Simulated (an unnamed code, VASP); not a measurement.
# Two plane-wave programs on Lu2NF3

```
CELL_PARAMETERS angstrom
3.90138 0.00000 0.00000
0.00000 3.90138 0.00000
0.00000 0.00000 5.55218
ATOMIC_POSITIONS crystal
Lu 0.00000 0.50000 0.80239
Lu 0.50000 0.00000 0.19761
N 0.00000 0.00000 0.00000
F 0.50000 0.50000 0.00000
F 0.00000 0.50000 0.41728
F 0.50000 0.00000 0.58272
```

Change from the starting cell: species swapped into the Zr2CuSb3 type (P-4m2, No. 115).

Alike in both runs: functional PBE; k mesh 6 × 6 × 2; occupations gaussian, width 0.1 eV; no spin polarisation.

The unnamed code relaxed the structure, and its values are those at the end. VASP's run is a single point on that final structure, the one shown.

|  | VASP | unnamed code |
| --- | --- | --- |
| version | VASP 6.6.1 | unnamed code |
| potentials or method | VASP PAW PBE potentials, release 64 (Lu, N, F) | scalar-relativistic, plane waves, PAW |
| plane-wave cutoff (eV) | 520 | 420 |
| valence electrons in the cell | 76 | 76 |

```tsv
	VASP	unnamed code	unnamed code less VASP
gap on the k mesh at the Fermi level (eV)	1.53	1.56	+0.026
least direct gap on the mesh (eV)	2.65	2.67	+0.023
pressure (GPa)	0.9	0.1	-0.81
rms of the force components (eV/Å)	0.035	0.006	-0.0294
```

The k mesh is coarse, so the values compare programs but aren't converged. Spin-orbit coupling is off throughout.

Cost of the runs:

- unnamed code: 211 s of wall time on 1 thread of an Arm Neoverse V2, started by `dft run input.yaml --threads 1 --pin off --max-ram 2560MiB --backend cpu --events-out ev --progress --plain --runs-dir out`.

Each run was timed once on a shared host, so it is rough. The unnamed code's time covers its whole relaxation, of 16 steps. The unnamed code was a development build. These times show the scale of the cost.
